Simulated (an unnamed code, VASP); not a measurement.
**CsLiGe2S4 in VASP and in the unnamed code**

```
Cs Li Ge S
1.0
     4.55400    0.00000    0.00000
     0.00000    4.55400    0.00000
     0.00000    0.00000    8.71199
Cs Li Ge S
1 1 2 4
Direct
  0.50000 0.50000 0.00000
  0.50000 0.50000 0.50000
  0.00000 0.00000 0.75000
  0.00000 0.00000 0.25000
  0.50000 0.00000 0.75000
  0.00000 0.50000 0.75000
  0.50000 0.00000 0.25000
  0.00000 0.50000 0.25000
```

Alike in both runs: task relaxation of cell and atoms; functional PBE; k mesh 4 × 4 × 2; occupations gaussian, width 0.1 eV; no spin polarisation.

|  | VASP | unnamed code |
| --- | --- | --- |
| version | VASP 6.6.1 | unnamed code |
| potentials or method | VASP PAW PBE potentials, release 64 (Cs_sv, Li_sv, Ge_d, S) | scalar-relativistic, plane waves, PAW |
| plane-wave cutoff (eV) | 600 | 420 |
| valence electrons in the cell | 64 | 64 |

```tsv
	VASP	unnamed code	unnamed code less VASP
gap on the k mesh at the Fermi level, each at its own relaxed structure (eV)	none	none	-
relaxed volume (Å³/atom)	25.64	25.58	-0.055
relaxed length of the cell vector where the two differ most in proportion (Å)	9.108	9.073	-0.0358
```

A gap of «none» marks a metal or a gap that the smearing closes.

The k mesh is coarse, so the values compare programs but aren't converged. Spin-orbit coupling is off throughout. Noted on VASP's run: the cutoff is under 1.25 times that of the potentials, so the pressure is a little rough.

Time and hardware:

|  | VASP | unnamed code |
| --- | --- | --- |
| wall time | not given | 86 s |
| run on | 1 core | 1 thread |
| processor | Intel Xeon Platinum 8259CL (Skylake/Cascade Lake) | Arm Neoverse V1 |
| launch command | `mpirun -np 1 vasp_std > vasp.out` | `dft run input.yaml --threads 1 --pin off --max-ram 2048MiB --backend cpu --events-out ev --progress --plain --runs-dir out` |

Each run was timed once on a shared host, so it is rough. The unnamed code's time covers its whole relaxation, of 11 steps. The unnamed code was a development build.
